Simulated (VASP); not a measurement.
**Ta: elastic constants with LDA**

Crystal: Ta.

```xyz
1
Lattice="-1.6244 1.6244 1.6244 1.6244 -1.6244 1.6244 1.6244 1.6244 -1.6244" Properties=species:S:1:pos:R:3 pbc="T T T"
Ta    0.0000    0.0000    0.0000
```

* Program: VASP 6.6.1
* Task: elastic constants
* Functional: LDA
* Potentials or basis: VASP PAW LDA potentials, release 64 (Ta_pv)
* Cutoff: 600 eV
* k mesh: 24 × 24 × 24
* Occupations: fermi-dirac, width 0.08 eV
* Spin: no spin polarisation
* Dipole correction: no
* Ions in elastic constants: relaxed
* Further INCAR settings: ALGO = Normal; EDIFF = 1e-08; IBRION = 6; POTIM = 0.015; NSW = 1; ISIF = 3

```
Elastic constants C11, C12, C44 : 317, 181, 75 GPa
Voigt bulk modulus              : 226 GPa
```

Elastic tensor in Voigt notation (GPa, in the Cartesian axes of the cell as first typed):
```
317 181 181   0   0   0
181 317 181   0   0   0
181 181 317   0   0   0
  0   0   0  75   0   0
  0   0   0   0  75   0
  0   0   0   0   0  75
```

Clamped-ion elastic tensor (GPa):
```
317 181 181   0   0   0
181 317 181   0   0   0
181 181 317   0   0   0
  0   0   0  75   0   0
  0   0   0   0  75   0
  0   0   0   0   0  75
```

Wall time 65 min on 1 thread of Intel Xeon 8259CL, on a shared host, peak memory 1.3 GiB.

Note on the elastic constants: the cell is under a pressure of 1.9 GPa, the mean of the first three numbers on the first "in kB" line of OUTCAR. By the convention of its IBRION = 6 tables, VASP leaves the pressure out of the nine constants of the upper-left block (C11, C12, …, C33). The slopes of stress against strain, which give the moduli and decide stability, include it. So 1.9 GPa was added to those nine, and the others, such as C44, are unchanged. That makes C11 317 GPa in place of 315, and the Voigt bulk modulus 226 GPa in place of 224.

Caveat: the cell is under stress, which shifts elastic constants.
